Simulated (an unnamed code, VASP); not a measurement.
## Br: VASP beside the unnamed code

```
Br
1.0
    -1.29502    1.69971    3.58675
     1.29502   -1.69971    3.58675
     1.29502    1.69971   -3.58675
Br
1
Direct
  0.00000 0.00000 0.00000
```

Alike in both runs: functional r2SCAN; k mesh 20 × 20 × 20; occupations gaussian, width 0.1 eV; no spin polarisation.

The unnamed code relaxed the structure, and its values are those at the end. VASP's run is a single point on that final structure, the one shown.

|  | VASP | unnamed code |
| --- | --- | --- |
| version | VASP 6.6.1 | unnamed code |
| potentials or method | VASP PAW PBE potentials, release 64 (Br) | scalar-relativistic, plane waves, PAW |
| plane-wave cutoff (eV) | 520 | 500 |
| valence electrons in the cell | 7 | 7 |

```tsv
	VASP	unnamed code	unnamed code less VASP
gap on the k mesh at the Fermi level (eV)	none	none	-
pressure (GPa)	0.0	0.0	+0.01
```

VASP's potentials were made for PBE, not for r2SCAN. A gap of «none» marks a metal or a gap that the smearing closes. With one functional, cell and mesh, what is left measures potentials, basis and numerics.
